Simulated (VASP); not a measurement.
# TiO (F-43m) in VASP: further runs

Aim: see how the results for TiO move with the level of theory and the settings. Levels: PBE, LDA+U, PBEsol. Tasks: single point.

Everything below comes from runs of VASP 6.6.1. Logs are shortened: lines on timing, memory, paths and dates and some standing lists are left out, and cuts for length are marked.

**1. The cell of the first run**

The structure is cubic, space group F-43m (No. 216). Conventional cell: a = 5.004 Å, b = 5.004 Å, c = 5.004 Å, α = 90.00°, β = 90.00°, γ = 90.00°. Ti (site symmetry -43m) has 4 O at 2.17 Å within 2.9 Å. O (site symmetry -43m) has 4 Ti at 2.17 Å within 2.9 Å.

**2. Single point, PBE**

Contents of INCAR:

```
  ALGO = Normal
  EDIFF = 1E-6
  ENCUT = 600
  GGA = PE
  GGA_COMPAT = False
  ISIF = 2
  ISMEAR = -1
  LASPH = True
  LCHARG = False
  LREAL = False
  LWAVE = False
  NBANDS = 16
  NELM = 120
  PREC = Accurate
  SIGMA = 0.05
```

Contents of KPOINTS:

```
k-points
0
Gamma
  9 9 9
```

Contents of POSCAR:

```
TiO
1.0
    0.0000000000      2.5017860357      2.5017860357
    2.5017860357      0.0000000000      2.5017860357
    2.5017860357      2.5017860357      0.0000000000
Ti O
1 1
Direct
    0.0000000000      0.0000000000      0.0000000000
    0.2500000000      0.2500000000      0.2500000000
```

Potentials or basis: VASP PAW PBE potentials, release 64 (Ti_sv, O).

Command:

```console
> cat potpaw_PBE.64/Ti_sv/POTCAR potpaw_PBE.64/O/POTCAR > POTCAR
> mpirun -np 1 vasp_std > vasp.out
```

OUTCAR:

```text
EDIFF = 1E-6
   ENCUT = 600
   GGA = PE
   ISIF = 2
   ISMEAR = -1
   LASPH = True
   LREAL = False
   NELM = 120
   PREC = Accurate

 ion  position               nearest neighbor table
   1  0.000  0.000  0.000-   2 2.17   2 2.17   2 2.17   2 2.17
   2  0.250  0.250  0.250-   1 2.17   1 2.17   1 2.17   1 2.17

  LATTYP: Found a face centered cubic cell.
 ALAT       =     5.0035720714

  Lattice vectors:

 A1 = (   0.0000000000,   2.5017860357,   2.5017860357)
 A2 = (   2.5017860357,   0.0000000000,   2.5017860357)
 A3 = (   2.5017860357,   2.5017860357,   0.0000000000)

Analysis of symmetry for initial positions (statically):
=====================================================================
 Subroutine PRICEL returns:
 Original cell was already a primitive cell.

 Routine SETGRP: Setting up the symmetry group for a
 face centered cubic supercell.

 Subroutine GETGRP returns: Found 24 space group operations
 (whereof 24 operations were pure point group operations)
 out of a pool of 48 trial point group operations.

The static configuration has the point symmetry T_d .

Analysis of symmetry for dynamics (positions and initial velocities):
=====================================================================
 Subroutine PRICEL returns:
 Original cell was already a primitive cell.

 Routine SETGRP: Setting up the symmetry group for a
 face centered cubic supercell.

 Subroutine GETGRP returns: Found 24 space group operations
 (whereof 24 operations were pure point group operations)
 out of a pool of 48 trial point group operations.

The dynamic configuration has the point symmetry T_d .

 Subroutine INISYM returns: Found 24 space group operations
 (whereof 24 operations are pure point group operations),
 and found     1 'primitive' translations

----------------------------------------------------------------------------------------

                                     Primitive cell

  volume of cell :      31.3170

  direct lattice vectors                    reciprocal lattice vectors
     0.000000000  2.501786036  2.501786036    -0.199857219  0.199857219  0.199857219
     2.501786036  0.000000000  2.501786036     0.199857219 -0.199857219  0.199857219
     2.501786036  2.501786036  0.000000000     0.199857219  0.199857219 -0.199857219

  length of vectors
     3.538059742  3.538059742  3.538059742     0.346162858  0.346162858  0.346162858

  position of ions in fractional coordinates (direct lattice)
     0.000000000  0.000000000  0.000000000
     0.250000000  0.250000000  0.250000000

  ion indices of the primitive-cell ions
   primitive index   ion index
                 1           1
                 2           2

----------------------------------------------------------------------------------------

 KPOINTS: k-points

Automatic generation of k-mesh.
 Grid dimensions read from file:
 generate k-points for:    9    9    9

 Generating k-lattice:

  Cartesian coordinates                     Fractional coordinates (reciprocal lattice)
    -0.022206358  0.022206358  0.022206358     0.111111111  0.000000000  0.000000000
     0.022206358 -0.022206358  0.022206358     0.000000000  0.111111111  0.000000000
     0.022206358  0.022206358 -0.022206358     0.000000000  0.000000000  0.111111111

  Length of vectors
     0.038462540  0.038462540  0.038462540

  Shift w.r.t. Gamma in fractional coordinates (k-lattice)
     0.000000000  0.000000000  0.000000000

 Subroutine IBZKPT returns following result:
 ===========================================

 Found     35 irreducible k-points:

 Following reciprocal coordinates:
            Coordinates               Weight
  0.000000  0.000000  0.000000      1.000000
  0.111111  0.000000  0.000000      8.000000
  0.222222  0.000000  0.000000      8.000000
  0.333333  0.000000  0.000000      8.000000
  0.444444  0.000000  0.000000      8.000000
  0.111111  0.111111  0.000000      6.000000
[... 16 lines left out ...]
 -0.333333  0.333333  0.000000     12.000000
  0.444444  0.444444  0.000000      6.000000
 [... further k-points ...]
   k-points           NKPTS =     35   k-points in BZ     NKDIM =     35   number of bands    NBANDS=     16
   number of dos      NEDOS =    301   number of ions     NIONS =      2
   total plane-waves  NPLWV =  21952
   dimension x,y,z NGX =    28 NGY =   28 NGZ =   28
   dimension x,y,z NGXF=    56 NGYF=   56 NGZF=   56
   ions per type =               1   1
   NGX,Y,Z   is equivalent  to a cutoff of  13.16, 13.16, 13.16 a.u.
   NGXF,Y,Z  is equivalent  to a cutoff of  26.31, 26.31, 26.31 a.u.
 SYSTEM =  unknown system
   PREC   = accura    normal or accurate (medium, high low for compatibility)
   ISTART =      0    job   : 0-new  1-cont  2-samecut
   ICHARG =      2    charge: 1-file 2-atom 10-const
   ISPIN  =      1    spin polarized calculation?
   LNONCOLLINEAR =      F non collinear calculations
   LSORBIT =      F    spin-orbit coupling
   LASPH  =      T    aspherical Exc in radial PAW
   ENCUT  =  600.0 eV  44.10 Ry    6.64 a.u.   7.07  7.07  7.07*2*pi/ulx,y,z
   NELM   =    120;   NELMIN=  2; NELMDL= -5     # of ELM steps
   EDIFF  = 0.1E-05   stopping-criterion for ELM
   LREAL  =      F    real-space projection
   EDIFFG = 0.1E-04   stopping-criterion for IOM
   NSW    =      0    number of steps for IOM
   IBRION =     -1    ionic relax: 0-MD 1-quasi-New 2-CG
   NFREE  =      0    steps in history (QN), initial steepest desc. (CG)
   ISIF   =      2    stress and relaxation
   ISYM   =      2    0-nonsym 1-usesym 2-fastsym
   POTIM  = 0.5000    time-step for ionic-motion
   TEBEG  =    0.0;   TEEND  =   0.0 temperature during run
   PSTRESS=    0.0 pullay stress
   NELECT =      18.0000    total number of electrons
   NUPDOWN=      -1.0000    fix difference up-down
   EMIN   =  10.00;   EMAX   =-10.00  energy-range for DOS
   EFERMI =   0.00;   METHOD = LEGACY
   ISMEAR =    -1;   SIGMA  =   0.05  broadening in eV -4-tet -1-fermi 0-gaus
   EFERMI_NEDOS =   21; number of points for ismear=-14 and -15
   IALGO  =     38    algorithm
   IMIX   =      4    mixing-type and parameters
     AMIX     =   0.40;   BMIX     =  1.00
     AMIX_MAG =   1.60;   BMIX_MAG =  1.00
  volume/ion in A,a.u.               =      15.66       105.67
  Fermi-wavevector in a.u.,A,eV,Ry     =   1.361148  2.572198 25.207857  1.852725
  Thomas-Fermi vector in A             =   2.487749
   LORBIT       =      0    0 simple, 1 ext, 2 COOP (PROOUT), +10 PAW based schemes
   GGA     = PE    functional components
   LHFCALC =     F    Hartree Fock is set to
   AEXX    =    0.0000 exact exchange contribution
   IVDW    =     0    specifies the selected vdW correction
   LEPSILON=     F    determine dielectric tensor
   LRPA    =     F    only Hartree local field effects (RPA)
 non-spin polarized calculation
  energy-cutoff  :      600.00
  volume of cell :       31.32
 maximum number of plane-waves:      1055
   NGX = 15   NGY = 15   NGZ = 15

 number of electron      18.0000004 magnetization

 Free energy of the ion-electron system (eV)
  ---------------------------------------------------
  ext. energy  EPLUGINS =         0.00000000
  ---------------------------------------------------
  free energy    TOTEN  =       -16.59223115 eV

  energy without entropy =      -16.56289541  energy(sigma->0) =      -16.57756328

 E-fermi :   6.1525     XC(G=0): -10.1780

 val. band max:        6.0752239240   @ k =   0.2222   0.1111   0.0000
 cond. band min:       6.1549641355   @ k =   0.4444   0.0000   0.0000
 fundamental gap:      0.0797402115
 Fermi energy:         6.1525360485

 k-point     1 :       0.0000    0.0000    0.0000
  band No.  band energies     occupation
      1     -52.1132      2.00000
      2     -28.2988      2.00000
      3     -28.2988      2.00000
      4     -28.2988      2.00000
      5     -13.8239      2.00000
      6       0.3195      2.00000
[... 8 lines left out ...]
     15      18.3611      0.00000
     16      18.3611      0.00000

 k-point     2 :       0.1111    0.0000    0.0000
  band No.  band energies     occupation
      1     -52.1119      2.00000
      2     -28.3141      2.00000
      3     -28.3007      2.00000
      4     -28.3007      2.00000
      5     -13.7852      2.00000
      6       0.1556      2.00000
[... 8 lines left out ...]
     15      16.9881      0.00000
     16      18.4561      0.00000

 k-point     3 :       0.2222    0.0000    0.0000
  band No.  band energies     occupation
      1     -52.1086      2.00000
      2     -28.3525      2.00000
      3     -28.3056      2.00000
      4     -28.3056      2.00000
      5     -13.6889      2.00000
      6      -0.1205      2.00000
[... 8 lines left out ...]
     15      14.8551      0.00000
     16      18.5332      0.00000

 k-point     4 :       0.3333    0.0000    0.0000
  band No.  band energies     occupation
      1     -52.1048      2.00000
      2     -28.3957      2.00000
      3     -28.3112      2.00000
      4     -28.3112      2.00000
      5     -13.5827      2.00000
      6      -0.2725      2.00000
[... 8 lines left out ...]
     15      13.0488      0.00000
     16      18.3492      0.00000

 k-point     5 :       0.4444    0.0000    0.0000
  band No.  band energies     occupation
      1     -52.1023      2.00000
      2     -28.4237      2.00000
      3     -28.3148      2.00000
      4     -28.3148      2.00000
      5     -13.5153      2.00000
      6      -0.2990      2.00000
[... 8 lines left out ...]
     15      11.7559      0.00000
     16      18.1399      0.00000

 k-point     6 :       0.1111    0.1111    0.0000
  band No.  band energies     occupation
      1     -52.1114      2.00000
      2     -28.3147      2.00000
      3     -28.3036      2.00000
      4     -28.3036      2.00000
      5     -13.7723      2.00000
      6       0.0943      2.00000
[... 8 lines left out ...]
     15      17.5950      0.00000
     16      17.9488      0.00000
[... 267 lines left out ...]
 k-point    21 :       0.4444    0.3333    0.0000
  band No.  band energies     occupation
      1     -52.0999      2.00000
      2     -28.4138      2.00000
      3     -28.3395      2.00000
      4     -28.3337      2.00000
      5     -13.4513      2.00000
      6      -0.4459      2.00000
[... 8 lines left out ...]
     15      14.6510      0.00000
     16      15.7590      0.00000

 k-point    22 :      -0.4444    0.3333    0.0000
  band No.  band energies     occupation
      1     -52.0988      2.00000
      2     -28.4147      2.00000
      3     -28.3557      2.00000
      4     -28.3325      2.00000
      5     -13.4228      2.00000
      6      -0.2622      2.00000
[... 8 lines left out ...]
     15      13.5800      0.00000
     16      14.7187      0.00000

 k-point    23 :      -0.3333    0.3333    0.0000
  band No.  band energies     occupation
      1     -52.0992      2.00000
      2     -28.4050      2.00000
      3     -28.3662      2.00000
      4     -28.3266      2.00000
      5     -13.4330      2.00000
      6      -0.0212      2.00000
[... 8 lines left out ...]
     15      12.7410      0.00000
     16      14.2560      0.00000

 k-point    24 :       0.4444    0.4444    0.0000
  band No.  band energies     occupation
      1     -52.0987      2.00000
      2     -28.4264      2.00000
      3     -28.3387      2.00000
      4     -28.3387      2.00000
      5     -13.4197      2.00000
      6      -0.5261      2.00000
[... 8 lines left out ...]
     15      14.1777      0.00000
     16      16.6269      0.00000

 [... further k-points ...]
[... 5 lines left out ...]
  --------------------------------------------------------------------------------------
  -------------------------------------------------------------------------------------
  Total       -4.6197423     -4.6197423     -4.6197423      0.0000000      0.0000000      0.0000000
  in kB     -236.3457767   -236.3457767   -236.3457767      0.0000000      0.0000000      0.0000000
  external PRESSURE =    -236.3457767 kB  Pullay stress =       0.0000000 kB

 VOLUME and BASIS-vectors are now :
 -----------------------------------------------------------------------------
  energy-cutoff  :      600.00
  volume of cell :       31.32
      direct lattice vectors                 reciprocal lattice vectors
     0.000000000  2.501786036  2.501786036    -0.199857219  0.199857219  0.199857219
     2.501786036  0.000000000  2.501786036     0.199857219 -0.199857219  0.199857219
     2.501786036  2.501786036  0.000000000     0.199857219  0.199857219 -0.199857219

 POSITION                                       TOTAL-FORCE (eV/Angst)
 -----------------------------------------------------------------------------------
      0.00000      0.00000      0.00000         0.000000      0.000000     -0.000000
      1.25089      1.25089      1.25089        -0.000000     -0.000000      0.000000
 -----------------------------------------------------------------------------------
    total drift:                                0.000000      0.000000      0.000000

  FREE ENERGIE OF THE ION-ELECTRON SYSTEM (eV)
  ---------------------------------------------------
  free  energy   TOTEN  =       -16.5922311537 eV

  energy  without entropy=      -16.5628954114  energy(sigma->0) =      -16.57756328
```

It took 18 s on 1 thread of Intel Xeon (Emerald Rapids), shared host; peak memory 0.17 GiB.

What came out:

```yaml
Free_energy: -16.5922 eV
Pressure: -23.6 GPa
Band_gap_on_the_k_mesh: zero (bands 9 and 10 overlap by 0.36 eV)
```

Caveat: the cell stands under tension; semilocal functionals often make such compounds metallic where correlation or magnetic order opens a gap, which also shifts bond lengths.

**3. Single point, LDA+U**

This run uses another cell than the first one, of 15.06 Å³/atom.

Contents of INCAR:

```
ALGO = Normal ; EDIFF = 1E-6
ENCUT = 600 ; GGA = CA
GGA_COMPAT = F ; ISIF = 2
ISMEAR = -1 ; LASPH = T
LCHARG = T ; LDAU = T
LDAUJ = 0 0 ; LDAUL = 2 -1
LDAUPRINT = 1 ; LDAUTYPE = 2
LDAUU = 4 0 ; LELF = T
LMAXMIX = 4 ; LREAL = F
LVHAR = T ; LWAVE = F
NBANDS = 16 ; NELM = 200
PREC = Accurate ; SIGMA = 0.05
```

KPOINTS is that of step 2.

Contents of POSCAR:

```
TiO
1.0
    0.0000000000      2.4692916300      2.4692916300
    2.4692916300      0.0000000000      2.4692916300
    2.4692916300      2.4692916300      0.0000000000
Ti O
1 1
Direct
    0.0000000000      0.0000000000      0.0000000000
    0.2500000000      0.2500000000      0.2500000000
```

Potentials or basis: VASP PAW LDA potentials, release 64 (Ti_sv, O).

Command:

```console
> cat potpaw_LDA.64/Ti_sv/POTCAR potpaw_LDA.64/O/POTCAR > POTCAR
> mpirun -np 1 vasp_std > vasp.out
```

Run time: 19 s. Hardware: 1 thread of Intel Xeon (Emerald Rapids), shared host; peak memory 0.15 GiB.

The run converged. Its results:

```yaml
Free_energy: -15.3363 eV
Pressure: -25.1 GPa
Band_gap_on_the_k_mesh: zero (bands 9 and 10 overlap by 0.19 eV)
```

Levels at points of the mesh, in eV from the Fermi level:
| k point | band 7 | band 8 | band 9 | band 10 | band 11 | band 12 |
| --- | --- | --- | --- | --- | --- | --- |
| (0.00, 0.00, 0.00) | -6.24 | -6.24 | -1.72 | 0.64 | 0.64 | 2.20 |

Eigenvalues of the final occupation matrices:
```
    site  spin  trace               eigenvalues
site 1 d     1   0.84  0.08 0.08 0.23 0.23 0.23
site 1 d     2   0.84  0.08 0.08 0.23 0.23 0.23
```

Caveat: the cell stands under tension; U without spin polarisation on a metal has little footing.

**4. Single point, PBE**

This run uses another cell than the first one, of 14.15 Å³/atom.

Contents of INCAR:

```
  PREC = Accurate
  ENCUT = 600
  EDIFF = 1E-6
  ISMEAR = -1
  SIGMA = 0.05
  LREAL = False
  LASPH = True
  NELM = 120
  ALGO = Normal
  ISIF = 2
  LWAVE = False
  LCHARG = False
  GGA = PE
  NBANDS = 16
  GGA_COMPAT = False
```

Contents of KPOINTS:

```
Automatic mesh
0
Gamma
  9 9 9
```

Contents of POSCAR:

```
TiO
1.0
    0.0000000000      2.4188837791      2.4188837791
    2.4188837791      0.0000000000      2.4188837791
    2.4188837791      2.4188837791      0.0000000000
Ti O
1 1
Direct
    0.0000000000      0.0000000000      0.0000000000
    0.2500000000      0.2500000000      0.2500000000
```

Potentials or basis: VASP PAW PBE potentials, release 64 (Ti_sv, O).

Command:

```console
> cat potpaw_PBE.64/Ti_sv/POTCAR potpaw_PBE.64/O/POTCAR > POTCAR
> mpirun -np 1 vasp_std > vasp.out
```

Run time: 45 s. Hardware: 1 thread of Intel Xeon 8481C, shared host; peak memory 0.16 GiB.

Results (log left out):

* Free energy: -16.9716 eV
* Pressure: -16.4 GPa
* Band gap on the k mesh: zero (bands 9 and 10 overlap by 0.44 eV)

Levels at points of the mesh, in eV from the Fermi level:
| k point | band 7 | band 8 | band 9 | band 10 | band 11 | band 12 |
| --- | --- | --- | --- | --- | --- | --- |
| (0.00, 0.00, 0.00) | -6.42 | -6.42 | -1.33 | 0.37 | 0.37 | 2.61 |

Caveat: the cell stands under tension; semilocal functionals often make such compounds metallic where correlation or magnetic order opens a gap, which also shifts bond lengths.

**5. Single point, PBEsol**

This run uses another cell than the first one, of 10.61 Å³/atom.

Contents of INCAR:

```
PREC = Accurate
ENCUT = 600
EDIFF = 1E-6
ISMEAR = -1
SIGMA = 0.05
LREAL = F
LASPH = T
NELM = 120
ALGO = Normal
ISIF = 2
LWAVE = F
LCHARG = F
GGA = PS
NBANDS = 16
GGA_COMPAT = F
```

KPOINTS is that of step 4.

Contents of POSCAR:

```
TiO
1.0
    0.0000000000      2.1971283291      2.1971283291
    2.1971283291      0.0000000000      2.1971283291
    2.1971283291      2.1971283291      0.0000000000
Ti O
1 1
Direct
    0.0000000000      0.0000000000      0.0000000000
    0.2500000000      0.2500000000      0.2500000000
```

Command:

```console
> cat potpaw_PBE.64/Ti_sv/POTCAR potpaw_PBE.64/O/POTCAR > POTCAR
> mpirun -np 1 vasp_std > vasp.out
```

It took 18 s on 1 thread of Intel Xeon 8481C, shared host; peak memory 0.16 GiB.

The run converged. Its results:

| Property | Result |
| --- | --- |
| Free energy | -17.8263 eV |
| Pressure | 30.8 GPa |
| Band gap on the k mesh | zero (bands 9 and 10 overlap by 0.66 eV) |

Levels at points of the mesh, in eV from the Fermi level:
| k point | band 7 | band 8 | band 9 | band 10 | band 11 | band 12 |
| --- | --- | --- | --- | --- | --- | --- |
| (0.00, 0.00, 0.00) | -8.28 | -8.28 | -1.10 | 0.54 | 0.54 | 4.00 |

Caveat: the cell stands under pressure; the PAW data sets were made with another functional, which shifts forces and pressure a little; semilocal functionals often make such compounds metallic where correlation or magnetic order opens a gap, which also shifts bond lengths.

**6. Summary**

```tsv
level	potentials or basis	U	cell	gap on the mesh (eV)	pressure (GPa)
PBE	VASP PAW PBE potentials, release 64 (Ti_sv, O)	-	a = 3.538 Å, angles 60.0°, 2 atoms	none	-23.6
LDA+U	VASP PAW LDA potentials, release 64 (Ti_sv, O)	Ti d U = 4.0 eV	a = 3.492 Å, angles 60.0°, 2 atoms	none	-25.1
PBE	VASP PAW PBE potentials, release 64 (Ti_sv, O)	-	a = 3.421 Å, angles 60.0°, 2 atoms	none	-16.4
PBEsol	VASP PAW PBE potentials, release 64 (Ti_sv, O)	-	a = 3.107 Å, angles 60.0°, 2 atoms	none	30.8
```

Alike in all rows: task single point; no spin polarisation; k mesh 9 × 9 × 9; cutoff (eV) 600; smearing fermi-dirac 0.05 eV.

Caveats: the cell stands under tension (at least some runs); semilocal functionals often make such compounds metallic where correlation or magnetic order opens a gap, which also shifts bond lengths (at least some runs); U without spin polarisation on a metal has little footing (at least some runs); the cell stands under pressure (at least some runs); the PAW data sets were made with another functional, which shifts forces and pressure a little (at least some runs).

Total energies depend on the potentials used, so only differences within one code and one set of settings carry meaning.

The gap in the log of VASP goes by the Fermi energy; the results here count the filled bands.